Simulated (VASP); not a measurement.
## BeSnC: single point with PBE

Crystal: BeSnC.

```xyz
6
Lattice="3.4987 0.0000 0.0000 0.0000 3.4987 0.0000 0.0000 0.0000 6.0362" Properties=species:S:1:pos:R:3 pbc="T T T"
Be    1.7494    0.0000    1.3913
Be    0.0000    1.7494    4.6448
Sn    1.7494    0.0000    3.9114
Sn    0.0000    1.7494    2.1247
C     0.0000    0.0000    0.0000
C     1.7494    1.7494    0.0000
```

| Item | Value |
| --- | --- |
| Program | VASP 6.6.1 |
| Task | single point |
| Functional | PBE |
| Potentials or basis | VASP PAW PBE potentials, release 64 (Be, Sn_d, C) |
| Cutoff | 520 eV |
| k mesh | 6 × 6 × 4 |
| Occupations | gaussian, width 0.1 eV |
| Spin | no spin polarisation |
| Dipole correction | no |
| Further INCAR settings | ALGO = Normal; EDIFF = 1e-06; NBANDS = 29 |

```
Pressure               : 8.5 GPa
Largest force          : 2.986 eV/Å
Band gap on the k mesh : zero (bands 20 and 21 overlap by 2.44 eV)
```

Forces on the atoms (eV/Å):
```
Be   0.000  0.000 -2.986
Be   0.000  0.000  2.986
Sn   0.000  0.000  1.166
Sn   0.000  0.000 -1.166
C    0.000  0.000  0.000
C    0.000  0.000  0.000
```

Stress tensor (GPa, compression positive):
```
11.09  0.00  0.00
 0.00 11.09  0.00
 0.00  0.00  3.33
```

Levels at points of the mesh, in eV from the Fermi level:
| k point | band 17 | band 18 | band 19 | band 20 | band 21 | band 22 | band 23 | band 24 |
| --- | --- | --- | --- | --- | --- | --- | --- | --- |
| (0.00, 0.00, 0.00) | -0.34 | -0.27 | 0.53 | 0.53 | 0.66 | 1.31 | 1.31 | 1.85 |
| (0.50, 0.00, 0.00) | -1.57 | -1.57 | -1.06 | -1.06 | 1.61 | 1.61 | 3.73 | 3.73 |
| (0.50, 0.50, 0.00) | -4.65 | -4.65 | -4.33 | -4.33 | -1.54 | -1.54 | 3.60 | 3.60 |
| (0.00, 0.00, 0.50) | -3.85 | -1.20 | -1.20 | -0.43 | 0.69 | 2.53 | 2.53 | 2.61 |
| (0.50, 0.00, 0.50) | -2.28 | -2.28 | -1.44 | -1.44 | -0.57 | -0.57 | 2.50 | 2.50 |
| (0.50, 0.50, 0.50) | -5.75 | -5.75 | -0.30 | -0.30 | -0.09 | -0.09 | 0.32 | 0.32 |

Run time: 74 s on 1 thread of Oxide Virtual Turin-like Processor, on a shared host, peak memory 0.18 GiB.

Caveat: the stress differs along the axes, from 3 to 11 GPa; spin-orbit coupling is left out, which moves the levels of the heavy elements; forces of over 1 eV/Å act on the atoms, so gaps and moduli don't describe the material at rest.
